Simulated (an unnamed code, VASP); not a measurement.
**CsTa: VASP beside the unnamed code**

```xyz
2
Lattice="3.0846 0.0000 0.0000 0.0000 3.0846 0.0000 0.0000 0.0000 6.6170" Properties=species:S:1:pos:R:3 pbc="T T T"
Cs    1.5423    1.5423    3.3085
Ta    0.0000    0.0000    0.0000
```

Alike in both runs: functional PBE; k mesh 16 × 16 × 12; occupations gaussian, width 0.1 eV; no spin polarisation.

The unnamed code relaxed the structure, and its values are those at the end. VASP's run is a single point on that final structure, the one shown.

```csv
,VASP,unnamed code
version,VASP 6.6.1,unnamed code
potentials or method,"VASP PAW PBE potentials, release 64 (Cs_sv, Ta_pv)","scalar-relativistic, plane waves, PAW"
plane-wave cutoff (eV),520,420
valence electrons in the cell,20,22
```

```csv
,VASP,unnamed code,unnamed code less VASP
gap on the k mesh at the Fermi level (eV),none,none,-
pressure (GPa),0.3,0.0,-0.28
```

A gap of «none» marks a metal or a gap that the smearing closes. VASP's potentials hold 20 valence electrons a cell and the unnamed code's 22, so a difference there can come from the potentials and not from the codes.

Spin-orbit coupling is off throughout.

Run times:

|  | VASP | unnamed code |
| --- | --- | --- |
| wall time | not given | 268 s |
| run on | 1 core | 1 thread |
| processor | virtual AMD Turin | Arm Neoverse V1 |
| launch command | `mpirun -np 1 vasp_std > vasp.out` | `dft run input.yaml --threads 1 --pin off --max-ram 2560MiB --backend cpu --events-out ev --progress --plain --runs-dir out` |

Each time is that of a single run on a shared host, so it is rough. The unnamed code's time covers its whole relaxation, of 13 steps. The unnamed code was a development build. These times show the scale of the cost.
